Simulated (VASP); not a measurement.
# ZnSnO2 (P4/mmm) in VASP: notebook

The runs below take ZnSnO2 through single point, relaxation of cell and atoms, with PBE.

Everything below comes from runs of VASP 6.6.1. Logs are shortened: lines on timing, memory, paths and dates and some standing lists are left out, and cuts for length are marked.

## 1. The cell of the first run

The structure is tetragonal, space group P4/mmm (No. 123). Conventional cell: a = 4.319 Å, b = 4.319 Å, c = 2.672 Å, α = 90.00°, β = 90.00°, γ = 90.00°. Within 2.9 Å of Zn (site symmetry 4/mmm) lie 4 O at 2.16 Å and 2 Zn at 2.67 Å. Sn (site symmetry 4/mmm) has 8 O at 2.54 Å and 2 Sn at 2.67 Å and 8 Zn at 3.33 Å within 3.4 Å. O (site symmetry mmm) has 2 Zn at 2.16 Å and 4 Sn at 2.54 Å and 2 O at 2.67 Å within 2.9 Å.

## 2. Single point, PBE

File INCAR:

```
SYSTEM = ZnSnO2
  PREC = Accurate
  ENCUT = 520
  EDIFF = 1E-6
  ISMEAR = 0
  SIGMA = 0.1
  LREAL = .False.
  LASPH = .True.
  NELM = 60
  ALGO = Normal
  ISIF = 2
  LWAVE = .False.
  LCHARG = .False.
  GGA = PE
  NBANDS = 27
```

File KPOINTS:

```
Automatic mesh
0
Gamma
  4 4 6
  0 0 0
```

File POSCAR:

```
ZnSnO2
1.0
    4.3192733300      0.0000000000      0.0000000000
    0.0000000000      4.3192733300      0.0000000000
    0.0000000000      0.0000000000      2.6717211400
Zn Sn O
1 1 2
Direct
    0.0000000000      0.0000000000      0.0000000000
    0.5000000000      0.5000000000      0.5000000000
    0.5000000000      0.0000000000      0.0000000000
    0.0000000000      0.5000000000      0.0000000000
```

Potentials or basis: VASP PAW PBE potentials, release 64 (Zn, Sn_d, O).

Launch:

```sh
$ cat potpaw_PBE.64/Zn/POTCAR potpaw_PBE.64/Sn_d/POTCAR potpaw_PBE.64/O/POTCAR > POTCAR
$ mpirun -np 1 vasp_std > vasp.out
```

OUTCAR:

```text
SYSTEM = ZnSnO2
   PREC = Accurate
   ENCUT = 520
   EDIFF = 1E-6
   ISMEAR = 0
   LREAL = .False.
   LASPH = .True.
   NELM = 60
   ISIF = 2
   GGA = PE

 ion  position               nearest neighbor table
   1  0.000  0.000  0.000-   3 2.16   4 2.16   4 2.16   3 2.16   2 3.33   2 3.33   2 3.33   2 3.33
                             2 3.33   2 3.33   2 3.33   2 3.33
   2  0.500  0.500  0.500-   3 2.54   4 2.54   3 2.54   4 2.54   3 2.54   3 2.54   4 2.54   4 2.54
                             1 3.33   1 3.33   1 3.33   1 3.33   1 3.33   1 3.33   1 3.33   1 3.33
   3  0.500  0.000  0.000-   1 2.16   1 2.16   2 2.54   2 2.54   2 2.54   2 2.54
   4  0.000  0.500  0.000-   1 2.16   1 2.16   2 2.54   2 2.54   2 2.54   2 2.54

  LATTYP: Found a simple tetragonal cell.
 ALAT       =     4.3192733300
 C/A-ratio  =     0.6185580156

  Lattice vectors:

 A1 = (   4.3192733300,   0.0000000000,   0.0000000000)
 A2 = (   0.0000000000,   4.3192733300,   0.0000000000)
 A3 = (   0.0000000000,   0.0000000000,   2.6717211400)

Analysis of symmetry for initial positions (statically):
=====================================================================
 Subroutine PRICEL returns:
 Original cell was already a primitive cell.

 Routine SETGRP: Setting up the symmetry group for a
 simple tetragonal supercell.

 Subroutine GETGRP returns: Found 16 space group operations
 (whereof 16 operations were pure point group operations)
 out of a pool of 16 trial point group operations.

The static configuration has the point symmetry D_4h.

Analysis of symmetry for dynamics (positions and initial velocities):
=====================================================================
 Subroutine PRICEL returns:
 Original cell was already a primitive cell.

 Routine SETGRP: Setting up the symmetry group for a
 simple tetragonal supercell.

 Subroutine GETGRP returns: Found 16 space group operations
 (whereof 16 operations were pure point group operations)
 out of a pool of 16 trial point group operations.

The dynamic configuration has the point symmetry D_4h.

 Subroutine INISYM returns: Found 16 space group operations
 (whereof 16 operations are pure point group operations),
 and found     1 'primitive' translations

----------------------------------------------------------------------------------------

                                     Primitive cell

  volume of cell :      49.8440

  direct lattice vectors                    reciprocal lattice vectors
     4.319273330  0.000000000  0.000000000     0.231520426  0.000000000  0.000000000
     0.000000000  4.319273330  0.000000000     0.000000000  0.231520426  0.000000000
     0.000000000  0.000000000  2.671721140     0.000000000  0.000000000  0.374290559

  length of vectors
     4.319273330  4.319273330  2.671721140     0.231520426  0.231520426  0.374290559

  position of ions in fractional coordinates (direct lattice)
     0.000000000  0.000000000  0.000000000
     0.500000000  0.500000000  0.500000000
     0.500000000  0.000000000  0.000000000
     0.000000000  0.500000000  0.000000000

  ion indices of the primitive-cell ions
   primitive index   ion index
                 1           1
                 2           2
                 3           3
                 4           4

----------------------------------------------------------------------------------------

 KPOINTS: Automatic mesh

Automatic generation of k-mesh.
 Grid dimensions read from file:
 generate k-points for:    4    4    6

 Generating k-lattice:

  Cartesian coordinates                     Fractional coordinates (reciprocal lattice)
     0.057880106  0.000000000  0.000000000     0.250000000  0.000000000  0.000000000
     0.000000000  0.057880106  0.000000000     0.000000000  0.250000000  0.000000000
     0.000000000  0.000000000  0.062381760     0.000000000  0.000000000  0.166666667

  Length of vectors
     0.057880106  0.057880106  0.062381760

  Shift w.r.t. Gamma in fractional coordinates (k-lattice)
     0.000000000  0.000000000  0.000000000

 Subroutine IBZKPT returns following result:
 ===========================================

 Found     24 irreducible k-points:

 Following reciprocal coordinates:
            Coordinates               Weight
  0.000000  0.000000  0.000000      1.000000
  0.250000  0.000000  0.000000      4.000000
  0.500000  0.000000  0.000000      2.000000
  0.250000  0.250000  0.000000      4.000000
  0.500000  0.250000  0.000000      4.000000
  0.500000  0.500000  0.000000      1.000000
[... 16 lines left out ...]
  0.500000  0.250000  0.500000      4.000000
  0.500000  0.500000  0.500000      1.000000
   k-points           NKPTS =     24   k-points in BZ     NKDIM =     24   number of bands    NBANDS=     27
   number of dos      NEDOS =    301   number of ions     NIONS =      4
   total plane-waves  NPLWV =  20480
   dimension x,y,z NGX =    32 NGY =   32 NGZ =   20
   dimension x,y,z NGXF=    64 NGYF=   64 NGZF=   40
   ions per type =               1   1   2
   NGX,Y,Z   is equivalent  to a cutoff of  12.32, 12.32, 12.44 a.u.
   NGXF,Y,Z  is equivalent  to a cutoff of  24.63, 24.63, 24.89 a.u.
 SYSTEM =  ZnSnO2
   PREC   = accura    normal or accurate (medium, high low for compatibility)
   ISTART =      0    job   : 0-new  1-cont  2-samecut
   ICHARG =      2    charge: 1-file 2-atom 10-const
   ISPIN  =      1    spin polarized calculation?
   LNONCOLLINEAR =      F non collinear calculations
   LSORBIT =      F    spin-orbit coupling
   LASPH  =      T    aspherical Exc in radial PAW
   ENCUT  =  520.0 eV  38.22 Ry    6.18 a.u.   8.03  8.03  4.97*2*pi/ulx,y,z
   NELM   =     60;   NELMIN=  2; NELMDL= -5     # of ELM steps
   EDIFF  = 0.1E-05   stopping-criterion for ELM
   LREAL  =      F    real-space projection
   EDIFFG = 0.1E-04   stopping-criterion for IOM
   NSW    =      0    number of steps for IOM
   IBRION =     -1    ionic relax: 0-MD 1-quasi-New 2-CG
   NFREE  =      0    steps in history (QN), initial steepest desc. (CG)
   ISIF   =      2    stress and relaxation
   ISYM   =      2    0-nonsym 1-usesym 2-fastsym
   POTIM  = 0.5000    time-step for ionic-motion
   TEBEG  =    0.0;   TEEND  =   0.0 temperature during run
   PSTRESS=    0.0 pullay stress
   NELECT =      38.0000    total number of electrons
   NUPDOWN=      -1.0000    fix difference up-down
   EMIN   =  10.00;   EMAX   =-10.00  energy-range for DOS
   EFERMI =   0.00;   METHOD = LEGACY
   ISMEAR =     0;   SIGMA  =   0.10  broadening in eV -4-tet -1-fermi 0-gaus
   EFERMI_NEDOS =   21; number of points for ismear=-14 and -15
   IALGO  =     38    algorithm
   IMIX   =      4    mixing-type and parameters
     AMIX     =   0.40;   BMIX     =  1.00
     AMIX_MAG =   1.60;   BMIX_MAG =  1.00
  volume/ion in A,a.u.               =      12.46        84.09
  Fermi-wavevector in a.u.,A,eV,Ry     =   1.495542  2.826164 30.431403  2.236645
  Thomas-Fermi vector in A             =   2.607673
   LORBIT       =      0    0 simple, 1 ext, 2 COOP (PROOUT), +10 PAW based schemes
   GGA     = PE    functional components
   LHFCALC =     F    Hartree Fock is set to
   AEXX    =    0.0000 exact exchange contribution
   IVDW    =     0    specifies the selected vdW correction
   LEPSILON=     F    determine dielectric tensor
   LRPA    =     F    only Hartree local field effects (RPA)
 non-spin polarized calculation
 Gauss-broadening in eV      SIGMA  =   0.10
  energy-cutoff  :      520.00
  volume of cell :       49.84
 maximum number of plane-waves:      1364
   NGX = 17   NGY = 17   NGZ =  9

 number of electron      38.0000024 magnetization

 Free energy of the ion-electron system (eV)
  ---------------------------------------------------
  ext. energy  EPLUGINS =         0.00000000
  ---------------------------------------------------
  free energy    TOTEN  =       -16.92618794 eV

  energy without entropy =      -16.91929839  energy(sigma->0) =      -16.92274317

 E-fermi :   6.8564     XC(G=0): -11.7045

 val. band max:        6.8062510967   @ k =   0.5000   0.2500   0.1667
 cond. band min:       6.9387970028   @ k =   0.2500   0.0000   0.5000
 fundamental gap:      0.1325459060
 Fermi energy:         6.8563570475

 k-point     1 :       0.0000    0.0000    0.0000
  band No.  band energies     occupation
      1     -15.2308      2.00000
      2     -14.7209      2.00000
      3     -14.5894      2.00000
      4     -14.3930      2.00000
      5     -14.3930      2.00000
      6     -12.3194      2.00000
[... 19 lines left out ...]
     26      18.8939      0.00000
     27      19.6478      0.00000

 k-point     2 :       0.2500    0.0000    0.0000
  band No.  band energies     occupation
      1     -15.2301      2.00000
      2     -14.6855      2.00000
      3     -14.5925      2.00000
      4     -14.3953      2.00000
      5     -14.3929      2.00000
      6     -12.1132      2.00000
[... 19 lines left out ...]
     26      19.8260      0.00000
     27      19.9657      0.00000

 k-point     3 :       0.5000    0.0000    0.0000
  band No.  band energies     occupation
      1     -15.2294      2.00000
      2     -14.6502      2.00000
      3     -14.5955      2.00000
      4     -14.3976      2.00000
      5     -14.3928      2.00000
      6     -11.6427      2.00000
[... 19 lines left out ...]
     26      20.6892      0.00000
     27      20.7983      0.00000

 k-point     4 :       0.2500    0.2500    0.0000
  band No.  band energies     occupation
      1     -15.2294      2.00000
      2     -14.6456      2.00000
      3     -14.5963      2.00000
      4     -14.3953      2.00000
      5     -14.3952      2.00000
      6     -11.9481      2.00000
[... 19 lines left out ...]
     26      19.4732      0.00000
     27      20.7283      0.00000
[... 516 lines left out ...]
      4     -14.5083      2.00000
      5     -14.1926      2.00000
      6     -10.8691      2.00000
[... 19 lines left out ...]
     26      17.5327      0.00000
     27      17.7301      0.00000

 k-point    23 :       0.5000    0.2500    0.5000
  band No.  band energies     occupation
      1     -14.9172      2.00000
      2     -14.8674      2.00000
      3     -14.5439      2.00000
      4     -14.5010      2.00000
      5     -14.1890      2.00000
      6     -10.6268      2.00000
[... 19 lines left out ...]
     26      16.8465      0.00000
     27      18.5699      0.00000

 k-point    24 :       0.5000    0.5000    0.5000
  band No.  band energies     occupation
      1     -14.9146      2.00000
      2     -14.9146      2.00000
      3     -14.5456      2.00000
      4     -14.4936      2.00000
      5     -14.1856      2.00000
      6     -10.4878      2.00000
[... 19 lines left out ...]
     26      15.1598      0.00000
     27      21.3614      0.00000

------------------------ aborting loop because EDIFF is reached ----------------------------------------

  FORCE on cell =-STRESS in cart. coord.  units (eV):
  Direction    XX          YY          ZZ          XY          YZ          ZX
  --------------------------------------------------------------------------------------
  -------------------------------------------------------------------------------------
  Total       -2.1072906     -2.1072906     12.5098955      0.0000000      0.0000000      0.0000000
  in kB      -67.7364637    -67.7364637    402.1163786      0.0000000      0.0000000      0.0000000
  external PRESSURE =      88.8811504 kB  Pullay stress =       0.0000000 kB

 VOLUME and BASIS-vectors are now :
 -----------------------------------------------------------------------------
  energy-cutoff  :      520.00
  volume of cell :       49.84
      direct lattice vectors                 reciprocal lattice vectors
     4.319273330  0.000000000  0.000000000     0.231520426  0.000000000  0.000000000
     0.000000000  4.319273330  0.000000000     0.000000000  0.231520426  0.000000000
     0.000000000  0.000000000  2.671721140     0.000000000  0.000000000  0.374290559

 POSITION                                       TOTAL-FORCE (eV/Angst)
 -----------------------------------------------------------------------------------
      0.00000      0.00000      0.00000         0.000000      0.000000      0.000000
      2.15964      2.15964      1.33586         0.000000      0.000000      0.000000
      2.15964      0.00000      0.00000         0.000000      0.000000      0.000000
      0.00000      2.15964      0.00000         0.000000      0.000000      0.000000
 -----------------------------------------------------------------------------------
    total drift:                                0.000000      0.000000     -0.000000

  FREE ENERGIE OF THE ION-ELECTRON SYSTEM (eV)
  ---------------------------------------------------
  free  energy   TOTEN  =       -16.9261879429 eV

  energy  without entropy=      -16.9192983901  energy(sigma->0) =      -16.92274317
```

It took 39 s on 1 thread of Intel Xeon 8259CL, shared host; peak memory 0.17 GiB.

Results:

| Property | Result |
| --- | --- |
| Free energy | -16.9262 eV |
| Pressure | 8.9 GPa |
| Band gap on the k mesh | zero (bands 19 and 20 overlap by 2.15 eV) |

Caveat: the k points lie up to 0.39 Å⁻¹ apart, too coarse for converged energies and pressures of a metal; spin-orbit coupling is left out, which moves the levels of the heavy elements.

(Continued in part 2 of 3.)

The gap in the log of VASP goes by the Fermi energy; the results here count the filled bands.